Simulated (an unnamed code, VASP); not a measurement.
# Pt in VASP and in the unnamed code

```
Pt
1.0
    -3.16280    0.00000    0.00000
     0.00000   -3.16280    0.00000
    -0.52713   -0.52713    9.48839
Pt
6
Direct
  0.48611 0.48611 0.08332
  0.84723 0.84723 0.91665
  0.43056 0.43056 0.41665
  0.95834 0.95834 0.24998
  0.37500 0.37500 0.74998
  0.90278 0.90278 0.58332
```

Alike in both runs: task single point; functional PBE; k mesh 14 × 14 × 5; occupations gaussian, width 0.15 eV; no spin polarisation.

|  | VASP | unnamed code |
| --- | --- | --- |
| version | VASP 6.6.1 | unnamed code |
| potentials or method | VASP PAW PBE potentials, release 64 (Pt) | scalar-relativistic, plane waves, PAW |
| plane-wave cutoff (eV) | 520 | 420 |
| valence electrons in the cell | 60 | 108 |

|  | VASP | unnamed code | unnamed code less VASP |
| --- | --- | --- | --- |
| gap on the k mesh at the Fermi level (eV) | none | none | - |
| pressure (GPa) | 10.6 | 11.4 | +0.82 |
| traceless stress, the component that is largest in VASP (GPa) | 12.79 | 13.24 | +0.447 |
| rms of the force components (eV/Å) | 2.771 | 2.877 | +0.1061 |

Atom by atom the forces differ by 0.106 eV/Å (rms over components). A gap of «none» marks a metal or a gap that the smearing closes. The functional is the same, so the differences come from potentials, cutoffs and numerics. VASP's potentials hold 60 valence electrons a cell and the unnamed code's 108, so a difference there can come from the potentials and not from the codes.

Neither program's run includes spin-orbit coupling.

Cost of the runs:

- unnamed code: 77 s of wall time on 2 threads of an Arm Neoverse N1, started by `dft run input.yaml --threads 2 --pin off --max-ram 4096MiB --backend cpu --events-out ev --progress --plain --runs-dir out`.

Each time is that of a single run on a shared host, so it is rough. A run may also have computed things that aren't shown. The unnamed code was a development build.
